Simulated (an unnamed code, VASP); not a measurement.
Two plane-wave programs on Ba2BiSb2

The input POSCAR:

```
Ba2BiSb2
1.0
   -2.3847420000      3.8173950000      4.9158680000
    4.7694840000      0.0000000000      0.0000000000
    2.3847420000      3.8173950000     -4.9158680000
Bi Ba Sb
1 2 2
Direct
    0.0000000000      0.0000000000      0.0000000000
    0.7202100000      0.2202100000      0.2797900000
    0.2797900000      0.7797900000      0.7202100000
    0.7016000000      0.5000000000      0.7016000000
    0.2984000000      0.5000000000      0.2984000000
```

Contents of INCAR.step1:

```
SYSTEM = Ba2BiSb2
PREC = Accurate ; ENCUT = 520
ISMEAR = 0 ; SIGMA = 0.0144
LREAL = .FALSE. ; LASPH = .TRUE.
NELM = 60 ; NBANDS = 30
GGA = PE ; ALGO = Normal
EDIFF = 1E-4 ; LWAVE = .TRUE.
LCHARG = .FALSE.
```

File INCAR.step2:

```
SYSTEM = Ba2BiSb2
PREC = Accurate ; ENCUT = 520
EDIFF = 1E-6 ; ISMEAR = 0
SIGMA = 0.0144 ; LREAL = .FALSE.
LASPH = .TRUE. ; NELM = 60
ALGO = Normal ; ISIF = 2
LWAVE = .FALSE. ; LCHARG = .FALSE.
METAGGA = R2SCAN ; LMIXTAU = .TRUE.
NBANDS = 30 ; ISTART = 1
```

Contents of KPOINTS:

```
Automatic mesh
0
G
  6 6 6
  0 0 0
```

Input for the unnamed code:

```yaml
crystal:
  lattice:
    - [-2.384742, 3.817395, 4.915868]
    - [4.769484, 0.0, 0.0]
    - [2.384742, 3.817395, -4.915868]
  atoms:
    - { symbol: Bi, position: [0.0, 0.0, 0.0] }
    - { symbol: Ba, position: [0.72021, 0.22021, 0.27979] }
    - { symbol: Ba, position: [0.27979, 0.77979, 0.72021] }
    - { symbol: Sb, position: [0.7016, 0.5, 0.7016] }
    - { symbol: Sb, position: [0.2984, 0.5, 0.2984] }
  symmetry: { tolerance: 0.0003 }
kpoints:
  mp_grid: { grid: [6, 6, 6], shift: [0, 0, 0] }
  band_path:
    path:
      - [0.0, 0.0, 0.0]
      - [0.5, 0.0, -0.5]
      - [0.30883319, 0.38233362, -0.30883319]
      - [-0.30883319, 0.61766638, 0.30883319]
      - [0.0, 0.0, 0.0]
      - [0.40075571, 0.0, 0.40075571]
      - [0.59924429, 0.0, -0.40075571]
      - [0.5, 0.0, -0.5]
      - [0.0, 0.0, 0.0]
      - [0.0, 0.5, 0.0]
      - [0.25, 0.5, 0.25]
    npoints: 6
magnetization:
  spin_polarized: false
scf:
  occupations: { method: gaussian, width: 0.0144 }
  lower_state_search: "off"
  max_iter: 200
hamiltonian:
  pseudopotentials: { kind: paw }
  xc: r2scan
basis:
  ecutwfc: 500
  fft_grid_basis: typed
output:
  forces: true
  stress: true
  eigenvalues: true
  bader: true
  populations: true
  elf: true
  write_potential: true
  volumetric_format: npy
  dos:
    e_range: [-12, 8]
    de: 0.05
    projected: { site_lists: { Ba: [Ba], Bi: [Bi], Sb: [Sb] } }
checkpoint:
  read: saved_state
```

Alike in both runs: task single point; functional r2SCAN; k mesh 6 × 6 × 6; occupations gaussian, width 0.0144 eV; no spin polarisation.

|  | VASP | unnamed code |
| --- | --- | --- |
| version | VASP 6.6.1 | unnamed code |
| potentials or method | VASP PAW PBE potentials, release 64 (Bi_d, Ba_sv, Sb) | PAW plane waves |
| plane-wave cutoff (eV) | 520 | 500 |
| valence electrons in the cell | 45 | 65 |

|  | VASP | unnamed code | unnamed code less VASP |
| --- | --- | --- | --- |
| pressure (GPa) | 2.0 | 1.7 | -0.34 |
| traceless stress, the component that is largest in VASP (GPa) | 1.01 | 0.95 | -0.056 |
| rms of the force components (eV/Å) | 0.007 | 0.009 | +0.0020 |

VASP's potentials were made for PBE, not for r2SCAN. Atom by atom the forces differ by 0.002 eV/Å (rms over components). With one functional, cell and mesh, what is left measures potentials, basis and numerics. VASP's potentials hold 45 valence electrons a cell and the unnamed code's 65, so a difference there can come from the potentials and not from the codes.

Neither program's run includes spin-orbit coupling.
